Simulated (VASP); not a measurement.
**CaGaSnSb: single point with PBE**

Crystal: CaGaSnSb.

```
CELL_PARAMETERS angstrom
2.37576 4.11493 0.00000
-2.37576 4.11493 0.00000
0.00000 0.00000 6.49841
ATOMIC_POSITIONS crystal
Ga 0.66667 0.66667 0.49377
Sb 0.66667 0.66667 0.89743
Sn 0.33333 0.33333 0.40980
Ca 0.00000 0.00000 0.11780
```

```json
{
 "Program": "VASP 6.6.1",
 "Task": "single point",
 "Functional": "PBE",
 "Potentials or basis": "VASP PAW PBE potentials, release 64 (Ga_d, Sb, Sn_d, Ca_sv)",
 "Cutoff": "500 eV",
 "k mesh": "8 × 8 × 6",
 "Occupations": "fermi-dirac, width 0.1 eV",
 "Spin": "no spin polarisation",
 "Dipole correction": "no",
 "Further INCAR settings": "ALGO = Normal; EDIFF = 1e-06; NBANDS = 29"
}
```

- Pressure: 0.0 GPa
- Largest force: 0.011 eV/Å
- Band gap on the k mesh: zero (bands 21 and 22 overlap by 1.18 eV)

Forces on the atoms (eV/Å):
```
Ga   0.000  0.000 -0.006
Sb   0.000  0.000 -0.003
Sn   0.000  0.000 -0.002
Ca   0.000  0.000  0.011
```

Levels at points of the mesh, in eV from the Fermi level:
```
           k point  band 18  band 19  band 20  band 21  band 22  band 23  band 24  band 25
(0.00, 0.00, 0.00)    -1.13    -1.13    -0.72     0.79     0.79     1.83     2.15     2.15
(0.50, 0.00, 0.00)    -2.65    -1.87    -1.59    -0.59    -0.10     0.53     3.49     3.67
(0.00, 0.00, 0.50)    -0.76    -0.57    -0.57    -0.25    -0.25     0.29     2.18     2.18
(0.50, 0.00, 0.50)    -2.50    -1.78    -0.93    -0.26     0.63     0.92     1.93     3.54
```

Run time: 3.5 min on 1 thread of Intel Xeon 8481C, with other jobs on the host, peak memory 0.38 GiB.

Caveat: spin-orbit coupling is left out, which moves the levels of the heavy elements.
